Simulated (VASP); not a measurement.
TlPt, 6 atoms in the cell. The typed cell holds 6 atoms: a = 5.621 Å, b = 5.637 Å, c = 4.657 Å, α = 89.93°, β = 89.95°, γ = 59.90°. 

* Program: VASP 6.6.1
* Task: single point
* Functional: PBEsol
* Potentials or basis: VASP PAW PBE potentials, release 64 (Tl_d, Pt)
* Cutoff: 500 eV
* k mesh: 4 × 4 × 4
* Occupations: fermi-dirac, width 0.1 eV
* Spin: no spin polarisation
* Dipole correction: no
* Further INCAR settings: ALGO = Normal; EDIFF = 1e-06; NBANDS = 44

Potentials or basis: VASP PAW PBE potentials, release 64 (Tl_d, Pt).

The run is started by

```bash
$ cat potpaw_PBE.64/Tl_d/POTCAR potpaw_PBE.64/Pt/POTCAR > POTCAR
$ mpirun -np 1 vasp_std > vasp.out
```

Hardware: 1 thread of Intel(R) Xeon(R) Processor (Emerald Rapids), with other jobs on the host.

Q: Estimate the wall time of this run.

A: Wall time 4.2 min on 1 thread of Intel(R) Xeon(R) Processor (Emerald Rapids), with other jobs on the host, peak memory 0.33 GiB. Counts: scf iterations 14, k points 36.
